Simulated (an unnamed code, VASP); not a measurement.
## One calculation of CuO, two programs

```
CELL_PARAMETERS angstrom
2.08215 -2.08794 0.00000
2.08215 2.08794 0.00000
0.00000 0.00000 5.15126
ATOMIC_POSITIONS crystal
Cu 0.00000 0.50000 0.00000
Cu 0.50000 0.00000 0.50000
O 0.50000 0.50000 0.25000
O 0.50000 0.50000 0.75000
```

Alike in both runs: functional PBE; k mesh 14 × 14 × 8; occupations gaussian, width 0.1 eV; no spin polarisation.

The unnamed code relaxed the structure, and its values are those at the end. VASP's run is a single point on that final structure, the one shown.

|  | VASP | unnamed code |
| --- | --- | --- |
| version | VASP 6.6.1 | unnamed code |
| potentials or method | VASP PAW PBE potentials, release 64 (Cu, O) | scalar-relativistic, plane waves, PAW |
| plane-wave cutoff (eV) | 520 | 420 |
| valence electrons in the cell | 34 | 50 |

```csv
,VASP,unnamed code,unnamed code less VASP
gap on the k mesh at the Fermi level (eV),none,none,-
pressure (GPa),0.6,0.0,-0.58
```

A gap of «none» marks a metal or a gap that the smearing closes. VASP's potentials hold 34 valence electrons a cell and the unnamed code's 50, so a difference there can come from the potentials and not from the codes.

Time and hardware:

|  | unnamed code | VASP |
| --- | --- | --- |
| wall time | 206 s | not given |
| run on | 1 thread | 1 core |
| processor | Arm Neoverse V1 | virtual AMD Turin |
| launch command | `dft run input.yaml --threads 1 --pin off --max-ram 2560MiB --backend cpu --events-out ev --progress --plain --runs-dir out` | `mpirun -np 1 vasp_std > vasp.out` |

Each time is that of a single run on a host shared with other jobs, which can slow it. The unnamed code's time covers its whole relaxation, of 11 steps. The unnamed code was a development build.
